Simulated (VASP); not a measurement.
Set up this calculation in VASP 6.6.1, as the native input.

```yaml
Task: single point
Functional: PBE
Potentials_or_basis: VASP PAW PBE potentials, release 64 (H)
Cutoff: 520 eV
k_mesh: 1 × 1 × 1
Occupations: fermi-dirac, width 0.01 eV
Spin: collinear spin
Starting_moments: "[1.0] μB"
Dipole_correction: no
Further_INCAR_settings: ALGO = Normal; EDIFF = 1e-06; NBANDS = 10; ISYM = 0
```

The structure of H lies in POSCAR:

```
H
1.0
   14.0000000000      0.0000000000      0.0000000000
    0.0000000000     14.4000000000      0.0000000000
    0.0000000000      0.0000000000     14.8000000000
H
1
Direct
    0.5000000000      0.5000000000      0.5000000000
```

The input as run:

INCAR

```
  PREC = Accurate
  ENCUT = 520
  EDIFF = 1E-6
  ISMEAR = -1
  SIGMA = 0.01
  LREAL = False
  LASPH = True
  NELM = 150
  ALGO = Normal
  ISIF = 2
  LWAVE = False
  LCHARG = True
  ISPIN = 2
  MAGMOM = 1
  LORBIT = 11
  GGA = PE
  LELF = True
  LVHAR = True
  NBANDS = 10
  ISYM = 0
```

KPOINTS

```
Automatic mesh
0
Gamma
  1 1 1
```

Potentials or basis: VASP PAW PBE potentials, release 64 (H).

Launch:

```sh
$ cat potpaw_PBE.64/H/POTCAR > POTCAR
$ mpirun -np 1 vasp_gam > vasp.out
```

Results of the run:

```yaml
Pressure: 0.0 GPa
Band_gap_on_the_k_mesh: 7.46 eV
Net_moment: 1.00 μB per cell
Site_moments: H +0.38 μB
Valence_electrons_inside_the_program's_atomic_spheres: H 0.38
```

Run time: 14 min on 1 thread of Intel Xeon 8259CL (shared host), peak memory 2.7 GiB.
